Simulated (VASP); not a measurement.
Write the native input for VASP 6.6.1 that does the following.

- Task: single point
- Functional: PBE
- Potentials or basis: VASP PAW PBE potentials, release 64 (Cr_pv)
- Cutoff: 530 eV
- k mesh: 11 × 11 × 6
- Occupations: gaussian, width 0.015 eV
- Spin: collinear spin, ferromagnetic start
- Starting moments: [3.0, 3.0] μB
- Dipole correction: no
- Second try: not_converged
- Further INCAR settings: ALGO = All; EDIFF = 1e-06; NBANDS = 23

The structure of Cr lies in POSCAR:

```
Cr
1.0
    2.7140000000      0.0000000000      0.0000000000
   -1.3570000000      2.3503929459      0.0000000000
    0.0000000000      0.0000000000      4.4100000000
Cr
2
Direct
    0.6666666667      0.3333333333      0.7500000000
    0.3333333333      0.6666666667      0.2500000000
```

This isn't the form of Cr at room conditions, which is bcc.

One way to write it, as run:

INCAR

```
SYSTEM = Cr
PREC = Accurate
ENCUT = 530
EDIFF = 1E-6
ISMEAR = 0
SIGMA = 0.015
LREAL = .False.
LASPH = .True.
NELM = 300
ALGO = All
ISIF = 2
LWAVE = .False.
LCHARG = .False.
ISPIN = 2
MAGMOM = 3 3
LORBIT = 11
LMAXMIX = 4
GGA = PE
NBANDS = 23
GGA_COMPAT = .False.
ISEARCH = 1
KPAR = 4
```

KPOINTS

```
Automatic mesh
0
Gamma
  11 11 6
  0 0 0
```

Potentials or basis: VASP PAW PBE potentials, release 64 (Cr_pv).

Launch:

```bash
$ cat potpaw_PBE.64/Cr_pv/POTCAR > POTCAR
$ mpirun -np 4 vasp_std > vasp.out
```

Results of the run:

* Pressure: -25.7 GPa
* Net moment: 1.75 μB per cell
* Site moments: Cr +0.81 μB
* Valence electrons inside the program's atomic spheres: Cr 10.72

Caveat: the cell stands under tension; an empty level that is flat over the whole mesh can mark a ghost state of the potentials, or a narrow d or f band.

Run time: 110 s on 4 MPI ranks on AMD EPYC 7R43 64-Core Processor (Zen 3), on a shared host, peak memory 0.22 GiB a rank.
